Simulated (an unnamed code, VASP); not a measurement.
AgBr: VASP beside the unnamed code

Contents of INCAR:

```
SYSTEM = AgBr
PREC = Accurate
ENCUT = 500
EDIFF = 1E-6
ISMEAR = -1
SIGMA = 0.01
LREAL = .FALSE.
LASPH = .TRUE.
NELM = 200
ALGO = Normal
ISIF = 2
LWAVE = .FALSE.
LCHARG = .FALSE.
MAGMOM = 0 0 0 0 0 0
LORBIT = 11
LSORBIT = .TRUE.
GGA_COMPAT = .FALSE.
LORBMOM = .TRUE.
LMAXMIX = 4
GGA = PS
NBANDS = 30
```

Contents of KPOINTS:

```
regular mesh
0
G
  6 6 6
  0 0 0
```

File POSCAR:

```
AgBr
1.0
    0.0000000000      2.8376895004      2.8376895004
    2.8376895004      0.0000000000      2.8376895004
    2.8376895004      2.8376895004      0.0000000000
Ag Br
1 1
Direct
    0.0017619969      0.0017619969      0.0017619969
    0.5000000000      0.5000000000      0.5000000000
```

Input for the unnamed code:

```yaml
crystal:
  lattice:
    - [0.0, 2.8376895004, 2.8376895004]
    - [2.8376895004, 0.0, 2.8376895004]
    - [2.8376895004, 2.8376895004, 0.0]
  atoms:
    - { symbol: Ag, position: [0.001761996864, 0.001761996864, 0.001761996864] }
    - { symbol: Br, position: [0.5, 0.5, 0.5] }
kpoints:
  mp_grid: { grid: [6, 6, 6] }
scf:
  occupations: { method: fermi_dirac, width: 0.01 }
  convergence: { dr2_threshold: 1.0e-10 }
hamiltonian:
  xc: pbesol
  pseudopotentials: { kind: all_electron, lapw: { basis_error: 0.0005 } }
magnetization:
  noncollinear: true
  spin_orbit: true
output:
  forces: true
  stress: true
  eigenstates:
    kpoints:
      - [0.0, 0.0, 0.0]
      - [0.0, -0.5, 0.0]
      - [-0.5, 0.0, 0.0]
      - [0.0, 0.0, -0.5]
      - [-0.5, -0.5, -0.5]
      - [-0.5, 0.0, -0.5]
      - [0.0, -0.5, -0.5]
      - [-0.5, -0.5, 0.0]
  eigenvalues: true
```

Change from the starting cell: atom 1 moved by [0.01, 0.01, 0.01] A.

Alike in both runs: task single point; functional PBEsol; k mesh 6 × 6 × 6; occupations fermi-dirac, width 0.01 eV; non-collinear spin, spin-orbit coupling.

|  | VASP | unnamed code |
| --- | --- | --- |
| version | VASP 6.6.1 | unnamed code |
| potentials or method | VASP PAW PBE potentials, release 64 (Ag, Br), cutoff 500 eV | all-electron LAPW |

```csv
,VASP,unnamed code,unnamed code less VASP
pressure (GPa),0.0,0.0,+0.02
rms of the force components (eV/Å),0.013,0.013,0.0000
net moment per atom (μB),0.00,0.00,0.000
```

VASP's potentials were made for PBE, not for PBEsol. Atom by atom the forces differ by 0.000 eV/Å (rms over components). The unnamed code ran all-electron here, and VASP with PAW potentials.

How long it took:

|  | VASP | unnamed code |
| --- | --- | --- |
| wall time | not given | 64 s |
| run on | 1 core | 1 thread |
| processor | AMD EPYC 9R45 (Zen 5) | Intel Xeon Platinum 8488C (Sapphire Rapids) |
| launch command | `mpirun -np 1 vasp_ncl > vasp.out` | `dft run input.yaml --threads 1 --pin off --max-ram 3072MiB --backend cpu --events-out ev --progress --plain --runs-dir out` |

Each run was timed once on a shared host, so it is rough. A time includes anything else that the run computed. The unnamed code was a development build.
